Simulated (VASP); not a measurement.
## Cu: relaxation of cell and atoms with PBEsol

Crystal: Cu.

```xyz
1
Lattice="1.4350 1.4350 1.4350 -1.4350 1.4350 1.4350 -1.4350 -1.4350 1.4350" Properties=species:S:1:pos:R:3 pbc="T T T"
Cu    0.0000    0.0000    0.0000
```

This isn't the form of Cu at room conditions, which is fcc.

| Quantity | Value |
| --- | --- |
| Program | VASP 6.6.1 |
| Task | relaxation of cell and atoms |
| Functional | PBEsol |
| Potentials or basis | VASP PAW PBE potentials, release 64 (Cu) |
| Cutoff | 600 eV |
| k mesh | 11 × 11 × 11 |
| Occupations | fermi-dirac, width 0.05 eV |
| Spin | no spin polarisation |
| Target pressure | 20 GPa |
| Dipole correction | no |
| Further INCAR settings | ALGO = Normal; EDIFF = 1e-07; IBRION = 2; EDIFFG = -0.02; NSW = 80; ISIF = 3 |

```json
{
 "Relaxed volume": "10.37 Å³/atom",
 "Relaxed cell": "a = 2.379 Å, b = 2.379 Å, c = 2.379 Å, α = 70.53°, β = 109.47°, γ = 70.53°",
 "Space group after relaxing (to 0.1 Å)": "Im-3m (No. 229)",
 "Energy change on relaxing (the run minimises the enthalpy)": "+51.8 meV/atom",
 "Ionic steps": "4",
 "Pressure after relaxing": "19.8 GPa",
 "Band gap on the k mesh": "zero (an odd number of electrons rules out a gap without spin polarisation)"
}
```

Step by step:
```csv
step,energy change (eV),largest force (eV/Å),pressure (GPa),volume (Å³)
1,0.0000,0.0000,-5.16,11.82
2,0.4428,0.0000,73.90,8.92
3,0.0475,0.0000,18.92,10.40
4,0.0518,0.0000,19.81,10.37
```

Final structure:
```
Cu
1.0
     1.37361    1.37361    1.37361
    -1.37361    1.37361    1.37361
    -1.37361   -1.37361    1.37361
Cu
1
Direct
  0.00000 0.00000 0.00000
```

Levels at points of the mesh, in eV from the Fermi level:
```
           k point  band 1  band 2  band 3  band 4  band 5  band 6  band 7  band 8  band 9
(0.00, 0.00, 0.00)  -10.39   -3.50   -3.50   -3.50   -2.27   -2.27   26.34   26.34   26.34
```

It took 14 s on 1 thread of Intel Xeon 8481C, on a shared host, peak memory 0.13 GiB.

Caveat: the cell is relaxed towards a set pressure, so the run minimises the enthalpy, not the energy; the PAW data sets were made with another functional, which shifts forces and pressure a little.
